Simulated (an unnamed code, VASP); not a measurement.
## Sb2W: VASP beside the unnamed code

INCAR

```
PREC     = Accurate       # precision mode
ENCUT    = 600            # plane-wave cutoff, eV
EDIFF    = 1E-6           # SCF threshold, eV
ISMEAR   = -1             # smearing method
SIGMA    = 0.05           # smearing width, eV
LREAL    = False          # projectors in reciprocal space
LASPH    = True           # aspherical terms in the spheres
NELM     = 100            # most SCF steps
ALGO     = Normal         # electronic algorithm
ISIF     = 3              # what is computed and relaxed
LWAVE    = False          # write WAVECAR
LCHARG   = False          # write CHGCAR
GGA      = PE             # functional
IBRION   = 2              # ionic algorithm
NSW      = 100            # ionic steps
EDIFFG   = -0.005         # ionic threshold
```

Contents of KPOINTS:

```
Automatic mesh
0
Gamma
  12 12 7
```

POSCAR

```
Sb2W
1.0
    4.0134316650      0.0000000000      0.0000000000
   -2.0067158325      3.4757337783      0.0000000000
    0.0000000000      0.0000000000      6.4214906640
W Sb
1 2
Direct
    0.0000000000      0.0000000000      0.0000000000
    0.3333333333      0.6666666667      0.2500000000
    0.6666666667      0.3333333333      0.7500000000
```

Input for the unnamed code:

```yaml
crystal:
  lattice:
    - [4.013431665, 0.0, 0.0]
    - [-2.0067158325, 3.4757337783, 0.0]
    - [0.0, 0.0, 6.421490664]
  atoms:
    - { symbol: W, position: [0.0, 0.0, 0.0] }
    - { symbol: Sb, position: [0.3333333333, 0.6666666667, 0.25] }
    - { symbol: Sb, position: [0.6666666667, 0.3333333333, 0.75] }
kpoints:
  mp_grid: { grid: [12, 12, 7] }
scf:
  occupations: { method: fermi_dirac, width: 0.05 }
hamiltonian:
  xc: pbe
  pseudopotentials: { kind: paw }
output:
  forces: true
  stress: true
relax:
  f_tol: 0.005
  max_steps: 80
  cell: {}
```

Alike in both runs: task relaxation of cell and atoms; functional PBE; k mesh 12 × 12 × 7; occupations fermi-dirac, width 0.05 eV; no spin polarisation.

|  | VASP | unnamed code |
| --- | --- | --- |
| version | VASP 6.6.1 | unnamed code |
| potentials or method | VASP PAW PBE potentials, release 64 (W_sv, Sb) | PAW with the unnamed code's default frozen-core files, scalar-relativistic |
| plane-wave cutoff (eV) | 600 | 420 |
| valence electrons in the cell | 24 | 44 |

|  | VASP | unnamed code | unnamed code less VASP |
| --- | --- | --- | --- |
| relaxed volume (Å³/atom) | 23.17 | 23.23 | +0.062 |
| relaxed cell length with the largest relative difference (Å) | 6.668 | 6.689 | +0.0207 |

VASP's potentials hold 24 valence electrons a cell and the unnamed code's 44, so a difference there can come from the potentials and not from the codes.

Spin-orbit coupling is off throughout. Noted on VASP's run: the volume moved by over 15 %.
